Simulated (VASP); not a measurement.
# AlNi (P4mm) in VASP: a series of runs

The runs below take AlNi through single point, with PBE.

Everything below comes from runs of VASP 6.6.1. Logs are shortened: lines on timing, memory, paths and dates and some standing lists are left out, and cuts for length are marked.

## 1. The cell of the first run

It takes space group P4mm (No. 99, tetragonal). The conventional cell has a = 2.917 Å, b = 2.917 Å, c = 2.917 Å, α = 90.00°, β = 90.00°, γ = 90.00°. Al (site symmetry 4mm) has 8 Ni at 2.48 to 2.58 Å and 6 Al at 2.92 Å within 3.3 Å. Ni (site symmetry 4mm) has 8 Al at 2.48 to 2.58 Å and 6 Ni at 2.92 Å within 3.3 Å.

## 2. Single point, PBE (atoms displaced along a vibrational mode, the cell strained)

The input, INCAR:

```
SYSTEM = AlNi
  ALGO = Normal
  EDIFF = 1E-6
  ENCUT = 520
  GGA = PE
  ISIF = 2
  ISMEAR = 0
  LASPH = .TRUE.
  LCHARG = .FALSE.
  LREAL = .FALSE.
  LWAVE = .FALSE.
  NBANDS = 14
  NELM = 100
  PREC = Accurate
  SIGMA = 0.15
```

The input, KPOINTS:

```
k-points
0
G
  16 16 16
  0 0 0
```

The input, POSCAR:

```
AlNi
1.0
    2.9167333879      0.0000000000      0.0000000000
    0.0000000000      2.9167333879      0.0000000000
    0.0000000000      0.0000000000      2.9167333879
Al Ni
1 1
Direct
    0.0000000000      0.0000000000     -0.0207416969
    0.5000000000      0.5000000000      0.5095350226
```

Potentials or basis: VASP PAW PBE potentials, release 64 (Al, Ni).

Run with:

```
> cat potpaw_PBE.64/Al/POTCAR potpaw_PBE.64/Ni/POTCAR > POTCAR
> mpirun -np 1 vasp_std > vasp.out
```

OUTCAR:

```text
SYSTEM = AlNi
   EDIFF = 1E-6
   ENCUT = 520
   GGA = PE
   ISIF = 2
   ISMEAR = 0
   LASPH = .TRUE.
   LREAL = .FALSE.
   NELM = 100
   PREC = Accurate

 ion  position               nearest neighbor table
   1  0.000  0.000  0.979-   2 2.48   2 2.48   2 2.48   2 2.48   2 2.58   2 2.58   2 2.58   2 2.58

   2  0.500  0.500  0.510-   1 2.48   1 2.48   1 2.48   1 2.48   1 2.58   1 2.58   1 2.58   1 2.58

  LATTYP: Found a simple cubic cell.
 ALAT       =     2.9167333879

  Lattice vectors:

 A1 = (   2.9167333879,   0.0000000000,   0.0000000000)
 A2 = (   0.0000000000,   2.9167333879,   0.0000000000)
 A3 = (   0.0000000000,   0.0000000000,   2.9167333879)

Analysis of symmetry for initial positions (statically):
=====================================================================
 Subroutine PRICEL returns:
 Original cell was already a primitive cell.

 Routine SETGRP: Setting up the symmetry group for a
 simple cubic supercell.

 Subroutine GETGRP returns: Found  8 space group operations
 (whereof  8 operations were pure point group operations)
 out of a pool of 48 trial point group operations.

The static configuration has the point symmetry C_4v.

Analysis of symmetry for dynamics (positions and initial velocities):
=====================================================================
 Subroutine PRICEL returns:
 Original cell was already a primitive cell.

 Routine SETGRP: Setting up the symmetry group for a
 simple cubic supercell.

 Subroutine GETGRP returns: Found  8 space group operations
 (whereof  8 operations were pure point group operations)
 out of a pool of 48 trial point group operations.

The dynamic configuration has the point symmetry C_4v.

 Subroutine INISYM returns: Found  8 space group operations
 (whereof  8 operations are pure point group operations),
 and found     1 'primitive' translations

----------------------------------------------------------------------------------------

                                     Primitive cell

  volume of cell :      24.8136

  direct lattice vectors                    reciprocal lattice vectors
     2.916733388  0.000000000  0.000000000     0.342849300  0.000000000  0.000000000
     0.000000000  2.916733388  0.000000000     0.000000000  0.342849300  0.000000000
     0.000000000  0.000000000  2.916733388     0.000000000  0.000000000  0.342849300

  length of vectors
     2.916733388  2.916733388  2.916733388     0.342849300  0.342849300  0.342849300

  position of ions in fractional coordinates (direct lattice)
     0.000000000  0.000000000  0.979258303
     0.500000000  0.500000000  0.509535023

  ion indices of the primitive-cell ions
   primitive index   ion index
                 1           1
                 2           2

----------------------------------------------------------------------------------------

 KPOINTS: k-points

Automatic generation of k-mesh.
 Grid dimensions read from file:
 generate k-points for:   16   16   16

 Generating k-lattice:

  Cartesian coordinates                     Fractional coordinates (reciprocal lattice)
     0.021428081  0.000000000  0.000000000     0.062500000  0.000000000  0.000000000
     0.000000000  0.021428081  0.000000000     0.000000000  0.062500000  0.000000000
     0.000000000  0.000000000  0.021428081     0.000000000  0.000000000  0.062500000

  Length of vectors
     0.021428081  0.021428081  0.021428081

  Shift w.r.t. Gamma in fractional coordinates (k-lattice)
     0.000000000  0.000000000  0.000000000

 Subroutine IBZKPT returns following result:
 ===========================================

 Found    405 irreducible k-points:

 Following reciprocal coordinates:
            Coordinates               Weight
  0.000000  0.000000  0.000000      1.000000
  0.062500  0.000000  0.000000      4.000000
  0.000000  0.000000  0.062500      2.000000
  0.125000  0.000000  0.000000      4.000000
  0.000000  0.000000  0.125000      2.000000
  0.187500  0.000000  0.000000      4.000000
[... 16 lines left out ...]
  0.187500  0.062500  0.000000      8.000000
  0.000000  0.187500  0.062500      8.000000
 [... further k-points ...]
   k-points           NKPTS =    405   k-points in BZ     NKDIM =    405   number of bands    NBANDS=     14
   number of dos      NEDOS =    301   number of ions     NIONS =      2
   total plane-waves  NPLWV =  13824
   dimension x,y,z NGX =    24 NGY =   24 NGZ =   24
   dimension x,y,z NGXF=    48 NGYF=   48 NGZF=   48
   ions per type =               1   1
   NGX,Y,Z   is equivalent  to a cutoff of  13.68, 13.68, 13.68 a.u.
   NGXF,Y,Z  is equivalent  to a cutoff of  27.36, 27.36, 27.36 a.u.
 SYSTEM =  AlNi
   PREC   = accura    normal or accurate (medium, high low for compatibility)
   ISTART =      0    job   : 0-new  1-cont  2-samecut
   ICHARG =      2    charge: 1-file 2-atom 10-const
   ISPIN  =      1    spin polarized calculation?
   LNONCOLLINEAR =      F non collinear calculations
   LSORBIT =      F    spin-orbit coupling
   LASPH  =      T    aspherical Exc in radial PAW
   ENCUT  =  520.0 eV  38.22 Ry    6.18 a.u.   5.42  5.42  5.42*2*pi/ulx,y,z
   NELM   =    100;   NELMIN=  2; NELMDL= -5     # of ELM steps
   EDIFF  = 0.1E-05   stopping-criterion for ELM
   LREAL  =      F    real-space projection
   EDIFFG = 0.1E-04   stopping-criterion for IOM
   NSW    =      0    number of steps for IOM
   IBRION =     -1    ionic relax: 0-MD 1-quasi-New 2-CG
   NFREE  =      0    steps in history (QN), initial steepest desc. (CG)
   ISIF   =      2    stress and relaxation
   ISYM   =      2    0-nonsym 1-usesym 2-fastsym
   POTIM  = 0.5000    time-step for ionic-motion
   TEBEG  =    0.0;   TEEND  =   0.0 temperature during run
   PSTRESS=    0.0 pullay stress
   NELECT =      13.0000    total number of electrons
   NUPDOWN=      -1.0000    fix difference up-down
   EMIN   =  10.00;   EMAX   =-10.00  energy-range for DOS
   EFERMI =   0.00;   METHOD = LEGACY
   ISMEAR =     0;   SIGMA  =   0.15  broadening in eV -4-tet -1-fermi 0-gaus
   EFERMI_NEDOS =   21; number of points for ismear=-14 and -15
   IALGO  =     38    algorithm
   IMIX   =      4    mixing-type and parameters
     AMIX     =   0.40;   BMIX     =  1.00
     AMIX_MAG =   1.60;   BMIX_MAG =  1.00
  volume/ion in A,a.u.               =      12.41        83.73
[... 3 lines left out ...]
   GGA     = PE    functional components
   LHFCALC =     F    Hartree Fock is set to
   AEXX    =    0.0000 exact exchange contribution
   IVDW    =     0    specifies the selected vdW correction
   LEPSILON=     F    determine dielectric tensor
   LRPA    =     F    only Hartree local field effects (RPA)
 non-spin polarized calculation
 Gauss-broadening in eV      SIGMA  =   0.15
  energy-cutoff  :      520.00
  volume of cell :       24.81
 maximum number of plane-waves:       691
 NGX is ok and might be reduce to    24
   NGX = 11   NGY = 11   NGZ = 11

 number of electron      13.0000006 magnetization

 Free energy of the ion-electron system (eV)
  ---------------------------------------------------
  ext. energy  EPLUGINS =         0.00000000
  ---------------------------------------------------
  free energy    TOTEN  =       -10.51667251 eV

  energy without entropy =      -10.50766137  energy(sigma->0) =      -10.51216694

 E-fermi :   9.5467     XC(G=0): -11.8698

 val. band max:        9.5448975877   @ k =   0.1250   0.3750   0.3125
 cond. band min:       9.5475284802   @ k =   0.3750   0.3125   0.1250
 fundamental gap:      0.0026308925
 Fermi energy:         9.5467102007

 k-point     1 :       0.0000    0.0000    0.0000
  band No.  band energies     occupation
      1      -1.3247      2.00000
      2       6.4814      2.00000
      3       6.4885      2.00000
      4       8.0682      2.00000
      5       8.0751      2.00000
      6       8.0751      2.00000
      7      14.8922      0.00000
      8      14.8922      0.00000
      9      14.9002      0.00000
     10      17.5598      0.00000
     11      17.5599      0.00000
     12      22.5875      0.00000
     13      29.9769      0.00000
     14      30.0134      0.00000

 k-point     2 :       0.0625    0.0000    0.0000
  band No.  band energies     occupation
      1      -1.2545      2.00000
      2       6.4774      2.00000
      3       6.5031      2.00000
      4       8.0377      2.00000
      5       8.0453      2.00000
      6       8.0787      2.00000
      7      14.1177      0.00000
      8      14.9851      0.00000
      9      15.0025      0.00000
     10      17.5662      0.00000
     11      18.2442      0.00000
     12      22.8426      0.00000
     13      29.1539      0.00000
     14      29.1827      0.00000

 k-point     3 :       0.0000    0.0000    0.0625
  band No.  band energies     occupation
      1      -1.2546      2.00000
      2       6.4830      2.00000
      3       6.4974      2.00000
      4       8.0452      2.00000
      5       8.0452      2.00000
      6       8.0713      2.00000
      7      14.1300      0.00000
      8      14.9848      0.00000
      9      14.9848      0.00000
     10      17.5664      0.00000
     11      18.2529      0.00000
     12      22.8394      0.00000
     13      29.1467      0.00000
     14      29.1467      0.00000

 k-point     4 :       0.1250    0.0000    0.0000
  band No.  band energies     occupation
      1      -1.0448      2.00000
      2       6.4476      2.00000
      3       6.5488      2.00000
      4       7.9546      2.00000
      5       7.9629      2.00000
      6       8.0875      2.00000
      7      12.7658      0.00000
      8      15.2572      0.00000
      9      15.2738      0.00000
     10      17.5852      0.00000
     11      19.3100      0.00000
     12      23.6598      0.00000
     13      27.7036      0.00000
     14      27.7046      0.00000

 k-point     5 :       0.0000    0.0000    0.1250
  band No.  band energies     occupation
      1      -1.0450      2.00000
      2       6.4525      2.00000
      3       6.5433      2.00000
      4       7.9626      2.00000
      5       7.9626      2.00000
      6       8.0802      2.00000
      7      12.7742      0.00000
      8      15.2560      0.00000
      9      15.2560      0.00000
     10      17.5859      0.00000
     11      19.3305      0.00000
[... 276 lines left out ...]
 k-point    22 :       0.0625    0.0000    0.1250
  band No.  band energies     occupation
      1      -0.9755      2.00000
      2       6.4679      2.00000
      3       6.5435      2.00000
      4       7.9273      2.00000
      5       7.9640      2.00000
      6       8.0535      2.00000
      7      12.8304      0.00000
      8      14.4938      0.00000
      9      15.3469      0.00000
     10      18.0639      0.00000
     11      19.6521      0.00000
     12      23.8193      0.00000
     13      26.7971      0.00000
     14      27.7226      0.00000

 k-point    23 :       0.1875    0.0625    0.0000
  band No.  band energies     occupation
      1      -0.6290      2.00000
      2       6.3673      2.00000
      3       6.6191      2.00000
      4       7.7971      2.00000
      5       7.8491      2.00000
      6       8.0739      2.00000
      7      11.4952      0.00000
      8      14.8597      0.00000
      9      15.8097      0.00000
     10      18.1356      0.00000
     11      20.5470      0.00000
     12      25.1226      0.00000
     13      25.3125      0.00000
     14      26.2825      0.00000

 k-point    24 :       0.0000    0.1875    0.0625
  band No.  band energies     occupation
      1      -0.6291      2.00000
      2       6.3673      2.00000
      3       6.6190      2.00000
      4       7.8067      2.00000
      5       7.8397      2.00000
      6       8.0739      2.00000
      7      11.4943      0.00000
      8      14.8795      0.00000
      9      15.7800      0.00000
     10      18.1512      0.00000
     11      20.5419      0.00000
     12      25.0015      0.00000
     13      25.4889      0.00000
     14      26.2287      0.00000

 [... further k-points ...]

------------------------ aborting loop because EDIFF is reached ----------------------------------------

  FORCE on cell =-STRESS in cart. coord.  units (eV):
  Direction    XX          YY          ZZ          XY          YZ          ZX
  --------------------------------------------------------------------------------------
  -------------------------------------------------------------------------------------
  Total       -0.4769065     -0.4769065     -0.5234634      0.0000000      0.0000000      0.0000000
  in kB      -30.7931127    -30.7931127    -33.7992197      0.0000000      0.0000000      0.0000000
  external PRESSURE =     -31.7951484 kB  Pullay stress =       0.0000000 kB

 VOLUME and BASIS-vectors are now :
 -----------------------------------------------------------------------------
  energy-cutoff  :      520.00
  volume of cell :       24.81
      direct lattice vectors                 reciprocal lattice vectors
     2.916733388  0.000000000  0.000000000     0.342849300  0.000000000  0.000000000
     0.000000000  2.916733388  0.000000000     0.000000000  0.342849300  0.000000000
     0.000000000  0.000000000  2.916733388     0.000000000  0.000000000  0.342849300

 POSITION                                       TOTAL-FORCE (eV/Angst)
 -----------------------------------------------------------------------------------
      0.00000      0.00000      2.85624         0.000000      0.000000      0.454015
      1.45837      1.45837      1.48618        -0.000000     -0.000000     -0.454015
 -----------------------------------------------------------------------------------
    total drift:                                0.000000     -0.000000     -0.000172

  FREE ENERGIE OF THE ION-ELECTRON SYSTEM (eV)
  ---------------------------------------------------
  free  energy   TOTEN  =       -10.5166725076 eV

  energy  without entropy=      -10.5076613713  energy(sigma->0) =      -10.51216694
```

Wall time 3.7 min (1 thread of AMD EPYC, shared host); peak memory 0.22 GiB.

What came out:

```
Free energy            : -10.5167 eV
Pressure               : -3.2 GPa
Largest force          : 0.454 eV/Å
Band gap on the k mesh : zero (an odd number of electrons rules out a gap without spin polarisation)
```

Forces on the atoms (eV/Å):
```
Al   0.000  0.000  0.454
Ni   0.000  0.000 -0.454
```

Stress tensor (GPa, compression positive):
```
-3.08  0.00  0.00
 0.00 -3.08  0.00
 0.00  0.00 -3.38
```

Levels at points of the mesh, in eV from the Fermi level:
```
           k point  band 5  band 6  band 7  band 8  band 9  band 10
(0.00, 0.00, 0.00)   -1.47   -1.47    5.35    5.35    5.35     8.01
(0.50, 0.00, 0.00)   -2.14   -1.39   -0.63    8.24    9.84     9.87
(0.00, 0.00, 0.50)   -2.14   -1.40   -0.62    8.25    9.79     9.79
(0.50, 0.50, 0.00)   -1.95   -1.95   -0.97    1.41    2.29    11.90
(0.00, 0.50, 0.50)   -1.98   -1.97   -0.97    1.42    2.29    11.88
(0.50, 0.50, 0.50)   -0.94    2.01    2.01    2.05    3.31     4.31
```

Caveat: the cell differs from its parent crystal (atoms displaced along a vibrational mode, the cell strained); the cell stands under tension. Spin polarisation is off, so any magnetic state and its effect on volume and gap are missing.

## 3. Single point, PBE (atoms displaced along a vibrational mode, the cell strained)

The input, INCAR:

```
SYSTEM = AlNi
PREC     = Accurate       ! precision mode
ENCUT    = 520            ! plane-wave cutoff, eV
EDIFF    = 1E-6           ! SCF threshold, eV
ISMEAR   = 0              ! smearing method
SIGMA    = 0.15           ! smearing width, eV
LREAL    = .False.        ! projectors in reciprocal space
LASPH    = .True.         ! aspherical terms in the spheres
NELM     = 80             ! most SCF steps
ALGO     = Normal         ! electronic algorithm
ISIF     = 2              ! what is computed and relaxed
LWAVE    = .False.        ! write WAVECAR
LCHARG   = .False.        ! write CHGCAR
GGA      = PE             ! functional
NBANDS   = 14             ! bands
```

The input, KPOINTS:

```
regular mesh
0
Gamma
  16 16 16
  0 0 0
```

The input, POSCAR:

```
AlNi
1.0
    2.9167333879      0.0000000000      0.0000000000
    0.0000000000      2.9167333879      0.0000000000
    0.0000000000      0.0000000000      2.9167333879
Al Ni
1 1
Direct
    0.0000000000      0.0000000000     -0.0069138990
    0.5000000000      0.5000000000      0.5031783409
```

Potentials or basis: VASP PAW PBE potentials, release 64 (Al, Ni).

Run with:

```
> cat potpaw_PBE.64/Al/POTCAR potpaw_PBE.64/Ni/POTCAR > POTCAR
> mpirun -np 1 vasp_std > vasp.out
```

Wall time 3.6 min (1 thread of AMD EPYC, shared host); peak memory 0.22 GiB.

It converged, with:

```
Free energy            : -10.5345 eV
Pressure               : -3.6 GPa
Largest force          : 0.151 eV/Å
Band gap on the k mesh : zero (an odd number of electrons rules out a gap without spin polarisation)
```

Forces on the atoms (eV/Å):
```
Al   0.000  0.000  0.151
Ni   0.000  0.000 -0.151
```

Levels at points of the mesh, in eV from the Fermi level:
```tsv
k point	band 3	band 4	band 5	band 6	band 7	band 8	band 9	band 10	band 11	band 12
(0.00, 0.00, 0.00)	-3.06	-1.47	-1.47	-1.47	5.34	5.34	5.34	8.00	8.00	13.08
(0.50, 0.00, 0.00)	-2.61	-2.14	-2.14	-1.39	-0.63	8.23	9.84	9.84	10.51	10.52
(0.00, 0.00, 0.50)	-2.61	-2.14	-2.14	-1.39	-0.63	8.23	9.83	9.83	10.52	10.52
(0.50, 0.50, 0.00)	-2.79	-2.79	-1.97	-1.97	-0.97	1.41	2.29	11.87	14.76	14.76
(0.00, 0.50, 0.50)	-2.79	-2.78	-1.97	-1.97	-0.97	1.42	2.29	11.86	14.83	14.84
(0.50, 0.50, 0.50)	-3.92	-0.94	-0.94	2.03	2.03	2.03	3.36	4.29	4.29	4.29
```

Caveat: the cell differs from its parent crystal (atoms displaced along a vibrational mode, the cell strained); the cell stands under tension. Spin polarisation is off, so any magnetic state and its effect on volume and gap are missing.

## 4. Single point, PBE (atoms displaced along a vibrational mode, the cell strained)

The input, INCAR:

```
SYSTEM = AlNi
PREC = Accurate ; ENCUT = 520
EDIFF = 1E-6 ; ISMEAR = 0
SIGMA = 0.15 ; LREAL = .FALSE.
LASPH = .TRUE. ; NELM = 100
ALGO = Normal ; ISIF = 2
LWAVE = .FALSE. ; LCHARG = .FALSE.
GGA = PE ; NBANDS = 14
```

The input, KPOINTS:

```
Automatic mesh
0
G
  16 16 16
  0 0 0
```

The input, POSCAR:

```
AlNi
1.0
    2.9167333879      0.0000000000      0.0000000000
    0.0000000000      2.9167333879      0.0000000000
    0.0000000000      0.0000000000      2.9167333879
Al Ni
1 1
Direct
    0.0000000000      0.0000000000     -0.0276555959
    0.5000000000      0.5000000000      0.5127133634
```

Run with:

```
> cat potpaw_PBE.64/Al/POTCAR potpaw_PBE.64/Ni/POTCAR > POTCAR
> mpirun -np 1 vasp_std > vasp.out
```

It took 3.7 min on 1 thread of AMD EPYC, shared host; peak memory 0.22 GiB.

Results (log left out):

| Item | Value |
| --- | --- |
| Free energy | -10.5011 eV |
| Pressure | -2.8 GPa |
| Largest force | 0.606 eV/Å |
| Band gap on the k mesh | zero (an odd number of electrons rules out a gap without spin polarisation) |

Forces in eV/Å, atoms in the order of the input:
```
Al   0.000  0.000  0.606
Ni   0.000  0.000 -0.606
```

Stress tensor (GPa, compression positive):
```
-2.62  0.00  0.00
 0.00 -2.62  0.00
 0.00  0.00 -3.16
```

Levels at points of the mesh, in eV from the Fermi level:
```csv
k point,band 4,band 5,band 6,band 7,band 8,band 9,band 10,band 11
"(0.00, 0.00, 0.00)",-1.49,-1.47,-1.47,5.35,5.35,5.36,8.02,8.02
"(0.50, 0.00, 0.00)",-2.16,-2.14,-1.39,-0.64,8.25,9.85,9.90,10.44
"(0.00, 0.00, 0.50)",-2.14,-2.14,-1.40,-0.62,8.26,9.75,9.75,10.61
"(0.50, 0.50, 0.00)",-2.82,-1.93,-1.93,-0.98,1.40,2.28,11.92,14.38
"(0.00, 0.50, 0.50)",-2.69,-1.99,-1.97,-0.97,1.42,2.28,11.89,14.77
"(0.50, 0.50, 0.50)",-0.95,-0.94,1.99,1.99,2.06,3.27,4.33,4.33
```

Caveat: the cell differs from its parent crystal (atoms displaced along a vibrational mode, the cell strained). Spin polarisation is off, so any magnetic state and its effect on volume and gap are missing.

## 5. Summary

```csv
cell,gap on the mesh (eV),pressure (GPa),largest force (eV/Å)
"as given, atomic positions A",none,-3.2,0.45
"as given, atomic positions B",none,-3.6,0.15
"as given, atomic positions C",none,-2.8,0.61
```

Alike in all rows: task single point; level PBE; potentials or basis VASP PAW PBE potentials, release 64 (Al, Ni); no spin polarisation; k mesh 16 × 16 × 16; cutoff (eV) 520; smearing gaussian 0.15 eV.

Caveats: the cell stands under tension (at least some runs).

Total energies depend on the potentials used, so only differences within one code and one set of settings carry meaning.
